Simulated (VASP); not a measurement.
Crystal: BiPt3.

```xyz
4
Lattice="4.1865 0.0000 0.0000 0.0000 4.1865 0.0000 0.0000 0.0000 4.1865" Properties=species:S:1:pos:R:3 pbc="T T T"
Bi    0.0000    0.0000    0.0000
Pt    0.0000    2.0932    2.0932
Pt    2.0932    0.0000    2.0932
Pt    2.0932    2.0932    0.0000
```

| Quantity | Value |
| --- | --- |
| Program | VASP 6.6.1 |
| Task | relaxation of cell and atoms |
| Functional | LDA |
| Potentials or basis | VASP PAW LDA potentials, release 64 (Bi_d, Pt) |
| Cutoff | 500 eV |
| k mesh | 5 × 5 × 5 |
| Occupations | methfessel-paxton, width 0.05 eV |
| Spin | no spin polarisation |

At the start: pressure -12.0 GPa; volume 18.34 Å³/atom.

Task: How do energy, volume and symmetry change on relaxing?

Result: Over 7 steps the energy falls by 49.8 meV/atom and the volume is 17.11 Å³/atom (-6.7 %); space group Pm-3m (No. 221, to 0.1 Å) before and after.

Step by step:
```tsv
step	energy change (eV)	largest force (eV/Å)	pressure (GPa)	volume (Å³)
1	0.0000	0.0000	-12.01	73.38
2	0.7602	0.0000	40.51	59.72
3	-0.1988	0.0000	-0.66	68.66
4	-0.1992	0.0000	-0.14	68.49
5	-0.1992	0.0000	0.15	68.39
6	-0.1992	0.0000	-0.28	68.53
7	-0.1992	0.0000	0.00	68.44
```

Final structure:
```
Bi Pt
1.0
     4.09044    0.00000    0.00000
     0.00000    4.09044    0.00000
     0.00000    0.00000    4.09044
Bi Pt
1 3
Direct
  0.00000 0.00000 0.00000
  0.00000 0.50000 0.50000
  0.50000 0.00000 0.50000
  0.50000 0.50000 0.00000
```

The LDA cell relaxation behind this (4 atoms in its input) took 61 s (wall time) on one MPI rank of Intel Xeon 8481C. Launch command: `mpirun -np 1 vasp_std > vasp.out`. The host was shared with other jobs.
